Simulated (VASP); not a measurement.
Write the native input for VASP 6.6.1 that does the following.

- Task: single point
- Functional: PBE
- Potentials or basis: VASP PAW PBE potentials, release 64 (Si, Ge_d)
- Cutoff: 520 eV
- k mesh: 2 × 2 × 2
- Occupations: gaussian, width 0.02 eV
- Spin: no spin polarisation
- Dipole correction: no
- Further INCAR settings: LREAL = Auto; ALGO = Normal; EDIFF = 1e-06; NBANDS = 53

The structure of Si16Ge (a cell with a defect) lies in POSCAR:

```
Si16Ge
1.0
    0.0000000000      5.4300000000      5.4300000000
    5.4300000000      0.0000000000      5.4300000000
    5.4300000000      5.4300000000      0.0000000000
Si Ge
16 1
Direct
   -0.0257620626      0.0773799263     -0.0261103131
    0.1280338858      0.1379996317      0.1276051565
    0.0173186924     -0.0136015654      0.4978555249
    0.1280464088      0.1380009208      0.6057664825
    0.0128955801      0.5102204420      0.0126740331
    0.1011266114      0.6966229282      0.1008393186
    0.0129007366      0.5102132597      0.4636395948
    0.1575600368      0.6147992634      0.6135346225
    0.4982976980     -0.0136991713      0.0169651013
    0.6060820442      0.1381148250      0.1276174033
    0.4982997238     -0.0136971455      0.4978669429
    0.6482488029      0.0554622468      0.6478596685
    0.4639012891      0.5102966851      0.0126171271
    0.6138151934      0.6147111418      0.1573091160
    0.5218999079      0.4342744936      0.5216273481
    0.6138157459      0.6147122468      0.6135929098
    0.8150617864      0.5546465009      0.8148621547
```

The input as run:

INCAR

```
PREC = Accurate
ENCUT = 520
EDIFF = 1E-6
ISMEAR = 0
SIGMA = 0.02
LREAL = Auto
LASPH = T
NELM = 60
ALGO = Normal
ISIF = 2
LWAVE = F
LCHARG = F
GGA = PE
NBANDS = 53
```

KPOINTS

```
regular mesh
0
Gamma
  2 2 2
```

Potentials or basis: VASP PAW PBE potentials, release 64 (Si, Ge_d).

Launch:

```console
$ cat potpaw_PBE.64/Si/POTCAR potpaw_PBE.64/Ge_d/POTCAR > POTCAR
$ mpirun -np 1 vasp_std > vasp.out
```

It gave:

```
Pressure               : 5.4 GPa
Largest force          : 0.019 eV/Å
Band gap on the k mesh : 0.16 eV
```

Caveat: the k points lie up to 0.50 Å⁻¹ apart.

Wall time 4.1 min on 1 thread of Intel(R) Xeon(R) 6975P-C (Granite Rapids), with other jobs on the host, peak memory 0.5 GiB.
